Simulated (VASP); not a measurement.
A run of VASP 6.6.1:

INCAR

```
PREC     = Accurate       # precision mode
ENCUT    = 520            # plane-wave cutoff, eV
EDIFF    = 1E-7           # SCF threshold, eV
ISMEAR   = 0              # smearing method
SIGMA    = 0.05           # smearing width, eV
LREAL    = False          # projectors in reciprocal space
LASPH    = True           # aspherical terms in the spheres
NELM     = 150            # most SCF steps
ALGO     = Normal         # electronic algorithm
ISIF     = 2              # what is computed and relaxed
LWAVE    = False          # write WAVECAR
LCHARG   = True           # write CHGCAR
ISPIN    = 2              # spin polarisation
MAGMOM   = 1 0 0 0 0 1 1 0 1 1 0 1 0 0 # initial moments
LORBIT   = 11             # projections on sites
LDIPOL   = True         
IDIPOL   = 3            
DIPOL    = 0.5 0.5 0.500
GGA      = PS             # functional
LELF     = True           # ELF
LVHAR    = True         
LVACPOTAV= True         
NBANDS   = 42             # bands
```

The input KPOINTS:

```
regular mesh
0
Gamma
  7 7 1
```

POSCAR

```
Li3Mg3B2N6
1.0
    3.7791680991      0.0000000000      0.0000000000
    0.0000000000      3.7791680991      0.0000000000
    0.0000000000      0.0000000000     25.5870566249
N Li Mg B
6 3 3 2
Direct
    0.5000000000      0.5000000000      0.2931169501
    0.0000000000      0.0000000000      0.3610739756
    0.0000000000      0.0000000000      0.4660214873
    0.5000000000      0.5000000000      0.5339785127
    0.5000000000      0.5000000000      0.6389260244
    0.0000000000      0.0000000000      0.7068830499
    0.0000000000      0.5000000000      0.3270954628
    0.5000000000      0.0000000000      0.5000000000
    0.0000000000      0.5000000000      0.6729045372
    0.5000000000      0.0000000000      0.3270954628
    0.0000000000      0.5000000000      0.5000000000
    0.5000000000      0.0000000000      0.6729045372
    0.0000000000      0.0000000000      0.4135477314
    0.5000000000      0.5000000000      0.5864522686
```

Potentials or basis: VASP PAW PBE potentials, release 64 (N, Li_sv, Mg, B).

The run is started by

```bash
$ cat potpaw_PBE.64/N/POTCAR potpaw_PBE.64/Li_sv/POTCAR potpaw_PBE.64/Mg/POTCAR potpaw_PBE.64/B/POTCAR > POTCAR
$ mpirun -np 1 vasp_std > vasp.out
```

Hardware: 1 thread of Intel(R) Xeon(R) Platinum 8259CL CPU @ 2.50GHz (Skylake/Cascade Lake), on a shared host.

Task: How long does it take, and how much memory?

Result: It took 18 min on 1 thread of Intel(R) Xeon(R) Platinum 8259CL CPU @ 2.50GHz (Skylake/Cascade Lake), with other jobs on the host, peak memory 0.64 GiB. Counts: scf iterations 34, k points 10.
